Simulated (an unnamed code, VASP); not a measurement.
# BeS: VASP beside the unnamed code

```xyz
2
Lattice="2.9414 0.0000 0.0000 0.0000 2.9414 0.0000 0.0000 0.0000 2.9414" Properties=species:S:1:pos:R:3 pbc="T T T"
Be    0.0000    0.0000    0.0000
S     1.4707    1.4707    1.4707
```

Alike in both runs: task single point; functional PBEsol; k mesh 6 × 6 × 6; occupations gaussian, width 0.05 eV; no spin polarisation.

```csv
,VASP,unnamed code
version,VASP 6.6.1,unnamed code
potentials or method,"VASP PAW PBE potentials, release 64 (Be, S)",plane waves
plane-wave cutoff (eV),600,420
valence electrons in the cell,8,8
```

The unnamed code gave:

| Item | Value |
| --- | --- |
| pressure (GPa) | -5.0 |

Question: Which values does VASP return?

Answer: Pressure (GPa): -4.9.

VASP's potentials were made for PBE, not for PBEsol.

How long it took:

|  | VASP | unnamed code |
| --- | --- | --- |
| wall time | not given | 0.32 s |
| run on | 1 core | 4 threads |
| processor | Intel Xeon 8259CL | Arm Neoverse V2 |
| launch command | `mpirun -np 1 vasp_std > vasp.out` | `dft run input.yaml --threads 4 --pin off --max-ram 3686MiB --backend cpu --events-out ev --progress --plain --runs-dir out` |

Each time is that of a single run on a shared host, so it is rough. A run may also have computed things that aren't shown. The unnamed code was a development build.
